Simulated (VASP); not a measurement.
# C3O (P4/mmm) in VASP: single point with PBE+D3(BJ)

Aim: the single point of C3O with PBE+D3(BJ).

Everything below comes from runs of VASP 6.6.1. Logs are shortened: lines on timing, memory, paths and dates and some standing lists are left out, and cuts for length are marked.

**1. The cell of the first run**

The structure is tetragonal, space group P4/mmm (No. 123). Conventional cell: a = 2.348 Å, b = 2.348 Å, c = 5.948 Å, α = 90.00°, β = 90.00°, γ = 90.00°. C (site symmetry mmm) has 4 C at 1.66 Å within 2.2 Å. C (site symmetry 4/mmm) has 4 O at 1.66 Å within 2.2 Å. Within 2.2 Å of O (site symmetry 4/mmm) lie 4 C at 1.66 Å.

The cell was generated, and may not be a known phase.

**2. Single point, PBE+D3(BJ)**

The input, INCAR:

```
PREC = Accurate ; ENCUT = 600
EDIFF = 1E-6 ; ISMEAR = 0
SIGMA = 0.1 ; LREAL = False
LASPH = True ; NELM = 120
ALGO = Normal ; ISIF = 2
LWAVE = False ; LCHARG = False
GGA = PE ; IVDW = 12
NBANDS = 17 ; GGA_COMPAT = False
```

The input, KPOINTS:

```
regular mesh
0
Gamma
  6 6 4
```

The input, POSCAR:

```
C3O
1.0
    2.3480318688      0.0000000000      0.0000000000
    0.0000000000      2.3480318688      0.0000000000
    0.0000000000      0.0000000000      5.9476958446
C O
3 1
Direct
    0.0000000000      0.5000000000      0.0000000000
    0.5000000000      0.0000000000      0.0000000000
    0.0000000000      0.0000000000      0.5000000000
    0.5000000000      0.5000000000      0.5000000000
```

Potentials or basis: VASP PAW PBE potentials, release 64 (C, O).

Command:

```console
> cat potpaw_PBE.64/C/POTCAR potpaw_PBE.64/O/POTCAR > POTCAR
> mpirun -np 1 vasp_std > vasp.out
```

OUTCAR:

```text
PREC = Accurate
   ENCUT = 600
   EDIFF = 1E-6
   ISMEAR = 0
   LREAL = False
   LASPH = True
   NELM = 120
   ISIF = 2
   GGA = PE
   IVDW = 12
 IVDW          = 12

 ion  position               nearest neighbor table
   1  0.000  0.500  0.000-   2 1.66   2 1.66   2 1.66   2 1.66
   2  0.500  0.000  0.000-   1 1.66   1 1.66   1 1.66   1 1.66
   3  0.000  0.000  0.500-   4 1.66   4 1.66   4 1.66   4 1.66
   4  0.500  0.500  0.500-   3 1.66   3 1.66   3 1.66   3 1.66

  LATTYP: Found a simple tetragonal cell.
 ALAT       =     2.3480318688
 C/A-ratio  =     2.5330558429

  Lattice vectors:

 A1 = (   2.3480318688,   0.0000000000,   0.0000000000)
 A2 = (   0.0000000000,   2.3480318688,   0.0000000000)
 A3 = (   0.0000000000,   0.0000000000,   5.9476958446)

Analysis of symmetry for initial positions (statically):
=====================================================================
 Subroutine PRICEL returns:
 Original cell was already a primitive cell.

 Routine SETGRP: Setting up the symmetry group for a
 simple tetragonal supercell.

 Subroutine GETGRP returns: Found 16 space group operations
 (whereof 16 operations were pure point group operations)
 out of a pool of 16 trial point group operations.

The static configuration has the point symmetry D_4h.

Analysis of symmetry for dynamics (positions and initial velocities):
=====================================================================
 Subroutine PRICEL returns:
 Original cell was already a primitive cell.

 Routine SETGRP: Setting up the symmetry group for a
 simple tetragonal supercell.

 Subroutine GETGRP returns: Found 16 space group operations
 (whereof 16 operations were pure point group operations)
 out of a pool of 16 trial point group operations.

The dynamic configuration has the point symmetry D_4h.

 Subroutine INISYM returns: Found 16 space group operations
 (whereof 16 operations are pure point group operations),
 and found     1 'primitive' translations

----------------------------------------------------------------------------------------

                                     Primitive cell

  volume of cell :      32.7912

  direct lattice vectors                    reciprocal lattice vectors
     2.348031869  0.000000000  0.000000000     0.425888598  0.000000000  0.000000000
     0.000000000  2.348031869  0.000000000     0.000000000  0.425888598  0.000000000
     0.000000000  0.000000000  5.947695845     0.000000000  0.000000000  0.168132337

  length of vectors
     2.348031869  2.348031869  5.947695845     0.425888598  0.425888598  0.168132337

  position of ions in fractional coordinates (direct lattice)
     0.000000000  0.500000000  0.000000000
     0.500000000  0.000000000  0.000000000
     0.000000000  0.000000000  0.500000000
     0.500000000  0.500000000  0.500000000

  ion indices of the primitive-cell ions
   primitive index   ion index
                 1           1
                 2           2
                 3           3
                 4           4

----------------------------------------------------------------------------------------

 KPOINTS: regular mesh

Automatic generation of k-mesh.
 Grid dimensions read from file:
 generate k-points for:    6    6    4

 Generating k-lattice:

  Cartesian coordinates                     Fractional coordinates (reciprocal lattice)
     0.070981433  0.000000000  0.000000000     0.166666667  0.000000000  0.000000000
     0.000000000  0.070981433  0.000000000     0.000000000  0.166666667  0.000000000
     0.000000000  0.000000000  0.042033084     0.000000000  0.000000000  0.250000000

  Length of vectors
     0.070981433  0.070981433  0.042033084

  Shift w.r.t. Gamma in fractional coordinates (k-lattice)
     0.000000000  0.000000000  0.000000000

 Subroutine IBZKPT returns following result:
 ===========================================

 Found     30 irreducible k-points:

 Following reciprocal coordinates:
            Coordinates               Weight
  0.000000  0.000000  0.000000      1.000000
  0.166667  0.000000  0.000000      4.000000
  0.333333  0.000000  0.000000      4.000000
  0.500000  0.000000  0.000000      2.000000
  0.166667  0.166667  0.000000      4.000000
  0.333333  0.166667  0.000000      8.000000
[... 16 lines left out ...]
  0.333333  0.000000  0.500000      4.000000
  0.500000  0.000000  0.500000      2.000000
 [... further k-points ...]
   k-points           NKPTS =     30   k-points in BZ     NKDIM =     30   number of bands    NBANDS=     17
   number of dos      NEDOS =    301   number of ions     NIONS =      4
   total plane-waves  NPLWV =  19200
   dimension x,y,z NGX =    20 NGY =   20 NGZ =   48
   dimension x,y,z NGXF=    40 NGYF=   40 NGZF=   96
   ions per type =               3   1
   NGX,Y,Z   is equivalent  to a cutoff of  14.16, 14.16, 13.42 a.u.
   NGXF,Y,Z  is equivalent  to a cutoff of  28.32, 28.32, 26.83 a.u.
 SYSTEM =  unknown system
   PREC   = accura    normal or accurate (medium, high low for compatibility)
   ISTART =      0    job   : 0-new  1-cont  2-samecut
   ICHARG =      2    charge: 1-file 2-atom 10-const
   ISPIN  =      1    spin polarized calculation?
   LNONCOLLINEAR =      F non collinear calculations
   LSORBIT =      F    spin-orbit coupling
   LASPH  =      T    aspherical Exc in radial PAW
   ENCUT  =  600.0 eV  44.10 Ry    6.64 a.u.   4.69  4.69 11.88*2*pi/ulx,y,z
   NELM   =    120;   NELMIN=  2; NELMDL= -5     # of ELM steps
   EDIFF  = 0.1E-05   stopping-criterion for ELM
   LREAL  =      F    real-space projection
   EDIFFG = 0.1E-04   stopping-criterion for IOM
   NSW    =      0    number of steps for IOM
   IBRION =     -1    ionic relax: 0-MD 1-quasi-New 2-CG
   NFREE  =      0    steps in history (QN), initial steepest desc. (CG)
   ISIF   =      2    stress and relaxation
   ISYM   =      2    0-nonsym 1-usesym 2-fastsym
   POTIM  = 0.5000    time-step for ionic-motion
   TEBEG  =    0.0;   TEEND  =   0.0 temperature during run
   PSTRESS=    0.0 pullay stress
   NELECT =      18.0000    total number of electrons
   NUPDOWN=      -1.0000    fix difference up-down
   EMIN   =  10.00;   EMAX   =-10.00  energy-range for DOS
   EFERMI =   0.00;   METHOD = LEGACY
   ISMEAR =     0;   SIGMA  =   0.10  broadening in eV -4-tet -1-fermi 0-gaus
   EFERMI_NEDOS =   21; number of points for ismear=-14 and -15
   IALGO  =     38    algorithm
   IMIX   =      4    mixing-type and parameters
     AMIX     =   0.40;   BMIX     =  1.00
     AMIX_MAG =   1.60;   BMIX_MAG =  1.00
  volume/ion in A,a.u.               =       8.20        55.32
  Fermi-wavevector in a.u.,A,eV,Ry     =   1.340438  2.533061 24.446598  1.796774
  Thomas-Fermi vector in A             =   2.468751
   LORBIT       =      0    0 simple, 1 ext, 2 COOP (PROOUT), +10 PAW based schemes
   GGA     = PE    functional components
   LHFCALC =     F    Hartree Fock is set to
   AEXX    =    0.0000 exact exchange contribution
   IVDW    =    12    specifies the selected vdW correction
   LEPSILON=     F    determine dielectric tensor
   LRPA    =     F    only Hartree local field effects (RPA)
 non-spin polarized calculation
 Gauss-broadening in eV      SIGMA  =   0.10
  energy-cutoff  :      600.00
  volume of cell :       32.79
 maximum number of plane-waves:      1120
 NGX is ok and might be reduce to    20

 number of electron      18.0000000 magnetization

 Free energy of the ion-electron system (eV)
  ---------------------------------------------------
  ext. energy  EPLUGINS =         0.00000000
  ---------------------------------------------------
  free energy    TOTEN  =       -22.11396865 eV

  energy without entropy =      -22.08701114  energy(sigma->0) =      -22.10048990

 E-fermi :   5.4563     XC(G=0): -11.3168

 val. band max:        5.4352866298   @ k =   0.3333   0.1667   0.2500
 cond. band min:       5.4674928883   @ k =   0.3333   0.0000   0.0000
 fundamental gap:      0.0322062585
 Fermi energy:         5.4562571485

 k-point     1 :       0.0000    0.0000    0.0000
  band No.  band energies     occupation
      1     -19.6417      2.00000
      2     -13.1201      2.00000
      3      -3.9865      2.00000
      4      -1.9529      2.00000
      5      -1.9529      2.00000
      6      -0.2372      2.00000
[... 9 lines left out ...]
     16      19.1879      0.00000
     17      19.4006      0.00000

 k-point     2 :       0.1667    0.0000    0.0000
  band No.  band energies     occupation
      1     -19.1844      2.00000
      2     -12.5438      2.00000
      3      -4.6899      2.00000
      4      -3.3924      2.00000
      5      -1.4434      2.00000
      6       0.1329      2.00000
[... 9 lines left out ...]
     16      17.6168      0.00000
     17      19.5318      0.00000

 k-point     3 :       0.3333    0.0000    0.0000
  band No.  band energies     occupation
      1     -18.0044      2.00000
      2     -10.8288      2.00000
      3      -8.3459      2.00000
      4      -4.1739      2.00000
      5      -1.7477      2.00000
      6      -0.1154      2.00000
[... 9 lines left out ...]
     16      14.2870      0.00000
     17      18.2970      0.00000

 k-point     4 :       0.5000    0.0000    0.0000
  band No.  band energies     occupation
      1     -17.1464      2.00000
      2     -10.1492      2.00000
      3      -7.9884      2.00000
      4      -7.9648      2.00000
      5      -0.2329      2.00000
      6       0.8770      2.00000
[... 9 lines left out ...]
     16      15.3429      0.00000
     17      18.3935      0.00000
[... 343 lines left out ...]
      1     -19.1819      2.00000
      2     -12.5728      2.00000
      3      -4.7066      2.00000
      4      -2.7868      2.00000
      5      -1.4429      2.00000
      6      -0.6011      2.00000
[... 9 lines left out ...]
     16      16.3636      0.00000
     17      17.6164      0.00000

 k-point    23 :       0.3333    0.0000    0.5000
  band No.  band energies     occupation
      1     -18.0027      2.00000
      2     -10.8450      2.00000
      3      -8.3581      2.00000
      4      -4.1916      2.00000
      5      -1.3189      2.00000
      6      -0.1151      2.00000
[... 9 lines left out ...]
     16      15.9556      0.00000
     17      18.1456      0.00000

 k-point    24 :       0.5000    0.0000    0.5000
  band No.  band energies     occupation
      1     -17.1457      2.00000
      2     -10.1284      2.00000
      3      -8.0110      2.00000
      4      -8.0068      2.00000
      5      -0.0614      2.00000
      6       0.8772      2.00000
[... 9 lines left out ...]
     16      15.5711      0.00000
     17      19.1721      0.00000

 [... further k-points ...]

------------------------ aborting loop because EDIFF is reached ----------------------------------------

 Edisp (eV)   -0.47055

 E8    (eV) :    -0.1303

  FORCE on cell =-STRESS in cart. coord.  units (eV):
  Direction    XX          YY          ZZ          XY          YZ          ZX
  --------------------------------------------------------------------------------------
  -------------------------------------------------------------------------------------
  Total      -0.00911    -0.00911     0.01249     0.00000     0.00000     0.00000
  in kB      -0.44507    -0.44507     0.61034     0.00000     0.00000     0.00000
  external pressure =       -0.09 kB  Pullay stress =        0.00 kB

 VOLUME and BASIS-vectors are now :
 -----------------------------------------------------------------------------
  energy-cutoff  :      600.00
  volume of cell :       32.79
      direct lattice vectors                 reciprocal lattice vectors
     2.348031869  0.000000000  0.000000000     0.425888598  0.000000000  0.000000000
     0.000000000  2.348031869  0.000000000     0.000000000  0.425888598  0.000000000
     0.000000000  0.000000000  5.947695845     0.000000000  0.000000000  0.168132337

 POSITION                                       TOTAL-FORCE (eV/Angst)
 -----------------------------------------------------------------------------------
      0.00000      1.17402      0.00000         0.000000      0.000000      0.000000
      1.17402      0.00000      0.00000         0.000000      0.000000      0.000000
      0.00000      0.00000      2.97385         0.000000      0.000000      0.000000
      1.17402      1.17402      2.97385         0.000000      0.000000      0.000000
 -----------------------------------------------------------------------------------
    total drift:                                0.000000      0.000000      0.000000

  FREE ENERGIE OF THE ION-ELECTRON SYSTEM (eV)
  ---------------------------------------------------
  free  energy   TOTEN  =       -22.5845186662 eV

  energy  without entropy=      -22.5575611502  energy(sigma->0) =      -22.57103991
```

Run time: 23 s. Hardware: 1 thread of Intel Xeon (Emerald Rapids), shared host; peak memory 0.16 GiB.

What came out:

- Free energy: -22.5845 eV
- Pressure: 0.0 GPa
- Band gap on the k mesh: zero (bands 9 and 10 overlap by 1.19 eV)
- Dispersion energy per atom: -0.118 eV

Levels at points of the mesh, in eV from the Fermi level:
| k point | band 5 | band 6 | band 7 | band 8 | band 9 | band 10 | band 11 | band 12 | band 13 | band 14 |
| --- | --- | --- | --- | --- | --- | --- | --- | --- | --- | --- |
| (0.00, 0.00, 0.00) | -7.41 | -5.69 | -3.56 | -2.76 | -2.76 | 2.88 | 6.29 | 6.47 | 8.05 | 8.56 |
| (0.50, 0.00, 0.00) | -5.69 | -4.58 | -2.61 | -0.59 | 0.44 | 2.07 | 2.82 | 3.19 | 3.19 | 3.41 |
| (0.50, 0.50, 0.00) | -9.64 | -7.72 | -6.71 | -6.71 | -4.39 | 0.46 | 1.54 | 1.54 | 10.12 | 10.12 |
| (0.00, 0.00, 0.50) | -7.41 | -6.82 | -3.29 | -2.76 | -2.76 | 2.60 | 6.48 | 8.03 | 8.56 | 8.56 |
| (0.50, 0.00, 0.50) | -5.52 | -4.58 | -1.62 | -0.95 | -0.93 | 2.07 | 2.88 | 3.19 | 3.19 | 3.61 |
| (0.50, 0.50, 0.50) | -9.65 | -7.76 | -6.73 | -6.73 | -4.36 | 0.56 | 1.63 | 1.63 | 10.16 | 10.16 |

Caveat: the k points lie up to 0.45 Å⁻¹ apart, too coarse for converged energies and pressures of a metal.

The gap in the log of VASP goes by the Fermi energy; the results here count the filled bands.